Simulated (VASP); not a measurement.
Here is a VASP 6.6.1 calculation.

INCAR

```
PREC = Accurate ; ENCUT = 520
EDIFF = 1E-6 ; ISMEAR = -5
SIGMA = 0.15 ; LREAL = False
LASPH = True ; NELM = 80
ALGO = Normal ; ISIF = 2
LWAVE = False ; LCHARG = True
GGA = PS ; LELF = True
LVHAR = True ; NBANDS = 26
```

The input KPOINTS:

```
Automatic mesh
0
Gamma
  12 12 10
```

The input POSCAR:

```
InGaAs2
1.0
    4.2250012014      0.0000000000      0.0000000000
    0.0000000000      4.2250012014      0.0000000000
    0.0000000000      0.0000000000      5.9621480000
In Ga As
1 1 2
Direct
    0.0000000000      0.0000000000      0.5000000000
    0.5000000000      0.5000000000      0.0000000000
    0.5000000000      0.0000000000      0.7684750000
    0.0000000000      0.5000000000      0.2315250000
```

Potentials or basis: VASP PAW PBE potentials, release 64 (In_d, Ga_d, As).

The run is started by

```sh
$ cat potpaw_PBE.64/In_d/POTCAR potpaw_PBE.64/Ga_d/POTCAR potpaw_PBE.64/As/POTCAR > POTCAR
$ mpirun -np 1 vasp_std > vasp.out
```

(1) Predict the pressure.

(2) Estimate the largest force.

(3) What does it give for the band gap on the k mesh?

Answers

(1) -2.6 GPa.

(2) 0.035 eV/Å.

(3) zero (filled and empty bands touch).

Caveat: semilocal functionals underestimate gaps, and a narrow one can read as zero; the PAW data sets were made with another functional, which shifts forces and pressure a little; spin-orbit coupling is left out, which moves the levels of the heavy elements; tetrahedron occupations give inexact forces and stress in metals.

Timing: the PBEsol single point behind this (4 atoms in its input) needed 5.3 min of wall time on one MPI rank of Intel Xeon Platinum 8375C (Ice Lake). The host was shared with other jobs.
